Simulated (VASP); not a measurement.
# MgSb2I2 (an interface model) in VASP: single point with HSE06

Aim: the single point of MgSb2I2 (an interface model) with HSE06.

Everything below comes from runs of VASP 6.6.1. Logs are shortened: lines on timing, memory, paths and dates and some standing lists are left out, and cuts for length are marked.

### 1 The cell of the first run

The cell holds layers of an interface, 5 atoms: a = 4.100 Å, b = 4.100 Å, c = 23.250 Å, α = 90.00°, β = 90.00°, γ = 120.00°.

### 2 Single point, HSE06

File POSCAR:

```
MgSb2I2
1.0
    4.0999439858      0.0000000000      0.0000000000
   -2.0499719929      3.5506556458      0.0000000000
    0.0000000000      0.0000000000     23.2500000000
I Mg Sb
2 1 2
Direct
    0.3333333333      0.6666666667      0.3205142602
    0.6666666667      0.3333333333      0.4659457882
    0.0000000000      0.0000000000      0.3932333086
    0.0000000000      0.0000000000      0.6104442268
    0.6666666667      0.3333333333      0.6808301581
```

File INCAR.step1:

```
PREC = Accurate
ENCUT = 520
EDIFF = 1E-5
ISMEAR = 0
SIGMA = 0.04
LREAL = False
LASPH = True
NELM = 120
ALGO = Normal
ISIF = 2
LWAVE = True
LCHARG = False
LDIPOL = True
IDIPOL = 3
DIPOL = 0.5 0.5 0.494
NBANDS = 21
GGA = PE
GGA_COMPAT = False
NELMDL = -8
```

File INCAR.step2:

```
PREC = Accurate
ENCUT = 520
EDIFF = 1E-6
ISMEAR = 0
SIGMA = 0.04
LREAL = False
LASPH = True
NELM = 120
ALGO = Normal
ISIF = 2
LWAVE = False
LCHARG = False
LDIPOL = True
IDIPOL = 3
DIPOL = 0.5 0.5 0.494
GGA = PE
LHFCALC = True
HFSCREEN = 0.2079
PRECFOCK = Normal
NBANDS = 21
ISTART = 1
GGA_COMPAT = False
```

File KPOINTS:

```
Automatic mesh
0
Gamma
  6 6 1
```

Potentials or basis: VASP PAW PBE potentials, release 64 (I, Mg, Sb).

Command:

```console
cat potpaw_PBE.64/I/POTCAR potpaw_PBE.64/Mg/POTCAR potpaw_PBE.64/Sb/POTCAR > POTCAR
cp INCAR.step1 INCAR
mpirun -np 1 vasp_std > vasp.out
cp INCAR.step2 INCAR
mpirun -np 1 vasp_std > vasp.out
```

OUTCAR:

```text
PREC = Accurate
   ENCUT = 520
   EDIFF = 1E-6
   ISMEAR = 0
   LREAL = False
   LASPH = True
   NELM = 120
   ISIF = 2
   GGA = PE
   LHFCALC = True
   HFSCREEN = 0.2079
   PRECFOCK = Normal
   ISTART = 1

 ion  position               nearest neighbor table
   1  0.333  0.667  0.321-   3 2.91   3 2.91   3 2.91
   2  0.667  0.333  0.466-   3 2.91   3 2.91   3 2.91
   3  0.000  0.000  0.393-   2 2.91   2 2.91   2 2.91   1 2.91   1 2.91   1 2.91
   4  0.000  0.000  0.610-   5 2.88   5 2.88   5 2.88
   5  0.667  0.333  0.681-   4 2.88   4 2.88   4 2.88

  LATTYP: Found a hexagonal cell.
 ALAT       =     4.0999439858
 C/A-ratio  =     5.6708091819

  Lattice vectors:

 A1 = (   4.0999439858,   0.0000000000,   0.0000000000)
 A2 = (  -2.0499719929,   3.5506556458,   0.0000000000)
 A3 = (   0.0000000000,   0.0000000000,  23.2500000000)

Analysis of symmetry for initial positions (statically):
=====================================================================
 Subroutine PRICEL returns:
 Original cell was already a primitive cell.

 Routine SETGRP: Setting up the symmetry group for a
 hexagonal supercell.

 Subroutine GETGRP returns: Found  6 space group operations
 (whereof  6 operations were pure point group operations)
 out of a pool of 24 trial point group operations.

The static configuration has the point symmetry C_3v.

Analysis of symmetry for dynamics (positions and initial velocities):
=====================================================================
 Subroutine PRICEL returns:
 Original cell was already a primitive cell.

 Routine SETGRP: Setting up the symmetry group for a
 hexagonal supercell.

 Subroutine GETGRP returns: Found  6 space group operations
 (whereof  6 operations were pure point group operations)
 out of a pool of 24 trial point group operations.

The dynamic configuration has the point symmetry C_3v.

 Subroutine INISYM returns: Found  6 space group operations
 (whereof  6 operations are pure point group operations),
 and found     1 'primitive' translations

----------------------------------------------------------------------------------------

                                     Primitive cell

  volume of cell :     338.4616

  direct lattice vectors                    reciprocal lattice vectors
     4.099943986  0.000000000  0.000000000     0.243905771  0.140819063  0.000000000
    -2.049971993  3.550655646  0.000000000     0.000000000  0.281638125  0.000000000
     0.000000000  0.000000000 23.250000000     0.000000000  0.000000000  0.043010753

  length of vectors
     4.099943986  4.099943986 23.250000000     0.281638125  0.281638125  0.043010753

  position of ions in fractional coordinates (direct lattice)
     0.333333333  0.666666667  0.320514260
     0.666666667  0.333333333  0.465945788
     0.000000000  0.000000000  0.393233309
     0.000000000  0.000000000  0.610444227
     0.666666667  0.333333333  0.680830158

  ion indices of the primitive-cell ions
   primitive index   ion index
                 1           1
                 2           2
                 3           3
                 4           4
                 5           5

----------------------------------------------------------------------------------------

 KPOINTS: Automatic mesh

Automatic generation of k-mesh.
 Grid dimensions read from file:
 generate k-points for:    6    6    1

 Generating k-lattice:

  Cartesian coordinates                     Fractional coordinates (reciprocal lattice)
     0.040650962  0.023469844  0.000000000     0.166666667 -0.000000000  0.000000000
     0.000000000  0.046939688  0.000000000     0.000000000  0.166666667  0.000000000
     0.000000000  0.000000000  0.043010753     0.000000000  0.000000000  1.000000000

  Length of vectors
     0.046939688  0.046939688  0.043010753

  Shift w.r.t. Gamma in fractional coordinates (k-lattice)
     0.000000000  0.000000000  0.000000000

 Subroutine IBZKPT returns following result:
 ===========================================

 Found      7 irreducible k-points:

 Following reciprocal coordinates:
            Coordinates               Weight
  0.000000  0.000000  0.000000      1.000000
  0.166667  0.000000  0.000000      6.000000
  0.333333  0.000000  0.000000      6.000000
  0.500000  0.000000  0.000000      3.000000
  0.166667  0.166667  0.000000      6.000000
  0.333333  0.166667  0.000000     12.000000
  0.333333  0.333333  0.000000      2.000000
   k-points           NKPTS =      7   k-points in BZ     NKDIM =     36   number of bands    NBANDS=     21
   number of dos      NEDOS =    301   number of ions     NIONS =      5
   total plane-waves  NPLWV = 162000
   dimension x,y,z NGX =    30 NGY =   30 NGZ =  180
   dimension x,y,z NGXF=    60 NGYF=   60 NGZF=  360
   ions per type =               2   1   2
   NGX,Y,Z   is equivalent  to a cutoff of  12.16, 12.16, 12.87 a.u.
   NGXF,Y,Z  is equivalent  to a cutoff of  24.33, 24.33, 25.74 a.u.
 SYSTEM =  unknown system
   PREC   = accura    normal or accurate (medium, high low for compatibility)
   ISTART =      1    job   : 0-new  1-cont  2-samecut
   ICHARG =      0    charge: 1-file 2-atom 10-const
   ISPIN  =      1    spin polarized calculation?
   LNONCOLLINEAR =      F non collinear calculations
   LSORBIT =      F    spin-orbit coupling
   LASPH  =      T    aspherical Exc in radial PAW
   ENCUT  =  520.0 eV  38.22 Ry    6.18 a.u.   7.62  7.62 43.23*2*pi/ulx,y,z
   NELM   =    120;   NELMIN=  2; NELMDL=  0     # of ELM steps
   EDIFF  = 0.1E-05   stopping-criterion for ELM
   LREAL  =      F    real-space projection
   EDIFFG = 0.1E-04   stopping-criterion for IOM
   NSW    =      0    number of steps for IOM
   IBRION =     -1    ionic relax: 0-MD 1-quasi-New 2-CG
   NFREE  =      0    steps in history (QN), initial steepest desc. (CG)
   ISIF   =      2    stress and relaxation
   ISYM   =      3    0-nonsym 1-usesym 2-fastsym
   POTIM  = 0.5000    time-step for ionic-motion
   TEBEG  =    0.0;   TEEND  =   0.0 temperature during run
   PSTRESS=    0.0 pullay stress
   NELECT =      26.0000    total number of electrons
   NUPDOWN=      -1.0000    fix difference up-down
   EMIN   =  10.00;   EMAX   =-10.00  energy-range for DOS
   EFERMI =   0.00;   METHOD = LEGACY
   ISMEAR =     0;   SIGMA  =   0.04  broadening in eV -4-tet -1-fermi 0-gaus
   EFERMI_NEDOS =   21; number of points for ismear=-14 and -15
   IALGO  =     38    algorithm
   IMIX   =      1    mixing-type and parameters
     AMIX     =   0.40;   BMIX     =  1.00
     AMIX_MAG =   1.60;   BMIX_MAG =  1.00
  volume/ion in A,a.u.               =      67.69       456.81
  Fermi-wavevector in a.u.,A,eV,Ry     =   0.695926  1.315109  6.589470  0.484312
  Thomas-Fermi vector in A             =   1.778833
   LORBIT       =      0    0 simple, 1 ext, 2 COOP (PROOUT), +10 PAW based schemes
   GGA     = PE    functional components
   LHFCALC =     T    Hartree Fock is set to
   PRECFOCK=normal    Normal, Fast or Accurate (Low or Medium for compatibility)
   ENCUT4O =  -1.0   cutoff for four orbital integrals eV
   NKREDX  =     1    reduce k-point grid by
   NKREDY  =     1    reduce k-point grid by
   NKREDZ  =     1    reduce k-point grid by
   AEXX    =    0.2500 exact exchange contribution
   HFSCREEN=    0.2079 screening length (either q_TF or 0.3 A-1)
   HFSCREENC=   0.2079 screening length for correlation (either q_TF or 0.3 A-1)
   ENCUTFOCK=  -1.0 apply spherical cutoff to Coloumb kernel
   IVDW    =     0    specifies the selected vdW correction
   LEPSILON=     F    determine dielectric tensor
   LRPA    =     F    only Hartree local field effects (RPA)
 non-spin polarized calculation
 Gauss-broadening in eV      SIGMA  =   0.04
  energy-cutoff  :      520.00
  volume of cell :      338.46
 maximum number of plane-waves:      9201
  NGX = 24; NGY = 24; NGZ =140

 number of electron      26.0000000 magnetization

 dipolmoment           0.000000      0.000000      0.018269 electrons x Angstroem

 Free energy of the ion-electron system (eV)
  ---------------------------------------------------
  ext. energy  EPLUGINS =         0.00000000
  ---------------------------------------------------
  free energy    TOTEN  =       -19.17481129 eV

  energy without entropy =      -19.17481129  energy(sigma->0) =      -19.17481129

 E-fermi :  -0.3053     XC(G=0):  -3.9610

 val. band max:       -0.5138345872   @ k =   0.0000   0.0000   0.0000
 cond. band min:       1.3327426158   @ k =   0.3333   0.0000   0.0000
 fundamental gap:      1.8465772030
 Fermi energy:        -0.3052645364

 k-point     1 :       0.0000    0.0000    0.0000
  band No.  band energies     occupation
      1     -15.5048      2.00000
      2     -14.9169      2.00000
      3     -12.9722      2.00000
      4      -7.4702      2.00000
      5      -5.8094      2.00000
      6      -3.3994      2.00000
[... 13 lines left out ...]
     20       4.5666      0.00000
     21       5.4290      0.00000

 k-point     2 :       0.1667    0.0000    0.0000
  band No.  band energies     occupation
      1     -15.3426      2.00000
      2     -14.8114      2.00000
      3     -12.6442      2.00000
      4      -7.4441      2.00000
      5      -5.7035      2.00000
      6      -3.9327      2.00000
[... 13 lines left out ...]
     20       4.8451      0.00000
     21       5.3238      0.00000

 k-point     3 :       0.3333    0.0000    0.0000
  band No.  band energies     occupation
      1     -14.9604      2.00000
      2     -14.6039      2.00000
      3     -11.7163      2.00000
      4      -8.0109      2.00000
      5      -5.8748      2.00000
      6      -5.3066      2.00000
[... 13 lines left out ...]
     20       5.2518      0.00000
     21       5.6308      0.00000

 k-point     4 :       0.5000    0.0000    0.0000
  band No.  band energies     occupation
      1     -14.7040      2.00000
      2     -14.5319      2.00000
      3     -10.8032      2.00000
      4      -9.0321      2.00000
      5      -6.3833      2.00000
      6      -5.7582      2.00000
[... 13 lines left out ...]
     20       5.0587      0.00000
     21       5.6404      0.00000

 k-point     5 :       0.1667    0.1667    0.0000
  band No.  band energies     occupation
      1     -15.0677      2.00000
      2     -14.6527      2.00000
      3     -12.0095      2.00000
      4      -7.7061      2.00000
      5      -5.6779      2.00000
      6      -4.7972      2.00000
[... 13 lines left out ...]
     20       5.3152      0.00000
     21       5.4311      0.00000

 k-point     6 :       0.3333    0.1667    0.0000
  band No.  band energies     occupation
      1     -14.7212      2.00000
      2     -14.5191      2.00000
      3     -10.9003      2.00000
      4      -8.7830      2.00000
      5      -6.0941      2.00000
      6      -5.4936      2.00000
[... 13 lines left out ...]
     20       5.3918      0.00000
     21       5.7478      0.00000

 k-point     7 :       0.3333    0.3333    0.0000
  band No.  band energies     occupation
      1     -14.5567      2.00000
      2     -14.5151      2.00000
      3      -9.8143      2.00000
      4      -9.7882      2.00000
      5      -5.9283      2.00000
      6      -5.2302      2.00000
[... 13 lines left out ...]
     20       6.6597      0.00000
     21       6.7310      0.00000

------------------------ aborting loop because EDIFF is reached ----------------------------------------

 vacuum level on the upper side and lower side of the slab       (xc-potential included)         0.113        -0.110

  FORCE on cell =-STRESS in cart. coord.  units (eV):
  Direction    XX          YY          ZZ          XY          YZ          ZX
  --------------------------------------------------------------------------------------
  -------------------------------------------------------------------------------------
  Total        0.1182626      0.1182626     -0.3979020      0.0000000      0.0000000      0.0000000
  in kB        0.5598200      0.5598200     -1.8835504      0.0000000      0.0000000      0.0000000
  external PRESSURE =      -0.2546368 kB  Pullay stress =       0.0000000 kB

 VOLUME and BASIS-vectors are now :
 -----------------------------------------------------------------------------
  energy-cutoff  :      520.00
  volume of cell :      338.46
      direct lattice vectors                 reciprocal lattice vectors
     4.099943986  0.000000000  0.000000000     0.243905771  0.140819063  0.000000000
    -2.049971993  3.550655646  0.000000000     0.000000000  0.281638125  0.000000000
     0.000000000  0.000000000 23.250000000     0.000000000  0.000000000  0.043010753

 POSITION                                       TOTAL-FORCE (eV/Angst)
 -----------------------------------------------------------------------------------
     -0.00000      2.36710      7.45196        -0.000000     -0.000000      0.053853
      2.04997      1.18355     10.83324         0.000000      0.000000     -0.166004
      0.00000      0.00000      9.14267        -0.000000     -0.000000     -0.026581
      0.00000      0.00000     14.19283         0.000000     -0.000000      0.576867
      2.04997      1.18355     15.82930         0.000000     -0.000000     -0.438135
 -----------------------------------------------------------------------------------
    total drift:                                0.000001      0.000001     -0.000171

  FREE ENERGIE OF THE ION-ELECTRON SYSTEM (eV)
  ---------------------------------------------------
  free  energy   TOTEN  =       -19.1748112947 eV

  energy  without entropy=      -19.1748112947  energy(sigma->0) =      -19.17481129

 vacuum level on the upper side and lower side of the slab         4.758         4.530
```

It took 1.7 h on 1 thread of Intel Xeon 8259CL, shared host; peak memory 0.61 GiB.

Results:

```
Free energy            : -19.1748 eV
Largest force          : 0.577 eV/Å
Band gap on the k mesh : 1.85 eV (least direct gap 2.30 eV)
```

Forces in eV/Å, atoms in the order of the input:
```
I    0.000  0.000  0.054
I    0.000  0.000 -0.166
Mg   0.000  0.000 -0.027
Sb   0.000  0.000  0.577
Sb   0.000  0.000 -0.438
```

Caveat: the PAW data sets were made with another functional, which shifts forces and pressure a little; spin-orbit coupling is left out, which moves the levels of the heavy elements.
